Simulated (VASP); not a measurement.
Runs of VASP 6.6.1 on SrTiO3. The structure is that of space group Pm-3m (No. 221), or close to it. The cells are those of the table. 

```csv
level,cell,cutoff (eV),gap on the mesh (eV),pressure (GPa)
r2SCAN,"a = 3.907 Å, 5 atoms",660,2.27,0.7
r2SCAN,"a = 3.827 Å, 5 atoms",660,(a),14.3
r2SCAN,"a = 3.946 Å, 5 atoms",660,(b),-4.6
r2SCAN,"a = 3.983 Å, 5 atoms",660,2.14,(c)
PBE,"a = 3.975 Å, 5 atoms",600,1.76,-4.3
```

Alike in all rows: task single point; potentials or basis VASP PAW PBE potentials, release 64 (Sr_sv, Ti_sv, O); no spin polarisation; k mesh 6 × 6 × 6; smearing gaussian 0.01 eV.

Task: Estimate the missing entries.

Result: (a) 2.41; (b) 2.21; (c) -9.1.

Caveats: the PAW data sets were made with another functional, which shifts forces and pressure a little (at least some runs); the cell stands under tension (at least some runs); the cell stands under pressure (at least some runs).

A k mesh can miss the band edges, and the runs leave out spin-orbit coupling on Sr.

Wall-clock times with 5 atoms in the input: PBE single point, 37 s; r2SCAN single point (4 runs), 2 to 3.8 min each. They ran on one MPI rank of Intel Xeon 8481C. Launch command: `mpirun -np 1 vasp_std > vasp.out`. The times give a sense of scale, and aren't a controlled comparison. The hosts were shared, so the times are rough.
